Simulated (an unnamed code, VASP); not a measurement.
**Two plane-wave programs on B**

The input INCAR:

```
SYSTEM = B
ALGO     = Normal         ! electronic algorithm
EDIFF    = 1E-7           ! SCF threshold, eV
ENCUT    = 520            ! plane-wave cutoff, eV
ISIF     = 2              ! what is computed and relaxed
ISMEAR   = -1             ! smearing method
LASPH    = .TRUE.         ! aspherical terms in the spheres
LCHARG   = .FALSE.        ! write CHGCAR
LREAL    = .FALSE.        ! projectors in reciprocal space
LWAVE    = .FALSE.        ! write WAVECAR
NBANDS   = 8              ! bands
NELM     = 80             ! most SCF steps
PREC     = Accurate       ! precision mode
SIGMA    = 0.1            ! smearing width, eV
```

KPOINTS

```
k-points
0
G
  21 21 21
  0 0 0
```

The input POSCAR:

```
B
1.0
    0.0000000000      1.4720850775      1.4720850775
    1.4720850775      0.0000000000      1.4720850775
    1.4720850775      1.4720850775      0.0000000000
B
1
Direct
    0.0000000000      0.0000000000      0.0000000000
```

Input for the unnamed code:

```yaml
crystal:
  lattice:
    - [0.0, 1.4720850775, 1.4720850775]
    - [1.4720850775, 0.0, 1.4720850775]
    - [1.4720850775, 1.4720850775, 0.0]
  atoms:
    - { symbol: B, position: [0.0, 0.0, 0.0] }
hamiltonian:
  xc: lda
  pseudopotentials:
    kind: paw
    paw:
      B: "pseudopotentials/B.paw"
basis:
  ecutwfc: 420
  fft_grid_basis: typed
kpoints:
  mp_grid: { grid: [21, 21, 21], shift: [0, 0, 0] }
magnetization:
  spin_polarized: false
scf:
  occupations: { method: fermi_dirac, width: 0.1 }
  lower_state_search: "off"
output:
  stress: true
```

Alike in both runs: task single point; functional LDA; k mesh 21 × 21 × 21; occupations fermi-dirac, width 0.1 eV; no spin polarisation.

```csv
,VASP,unnamed code
version,VASP 6.6.1,unnamed code
potentials or method,"VASP PAW LDA potentials, release 64 (B), cutoff 520 eV","plane waves (420 eV) with PAW, scalar-relativistic"
valence electrons in the cell,3,3
```

|  | VASP | unnamed code | unnamed code less VASP |
| --- | --- | --- | --- |
| pressure (GPa) | -26.2 | -26.6 | -0.33 |

LDA's correlation is that of Perdew and Zunger in VASP and of Perdew and Wang (1992) in the unnamed code.

How long it took:

- unnamed code: 0.63 s of wall time on 2 threads of an Arm Neoverse V1.

Each time is that of a single run on a host shared with other jobs, which can slow it. A run may also have computed things that aren't shown. The unnamed code was a development build.
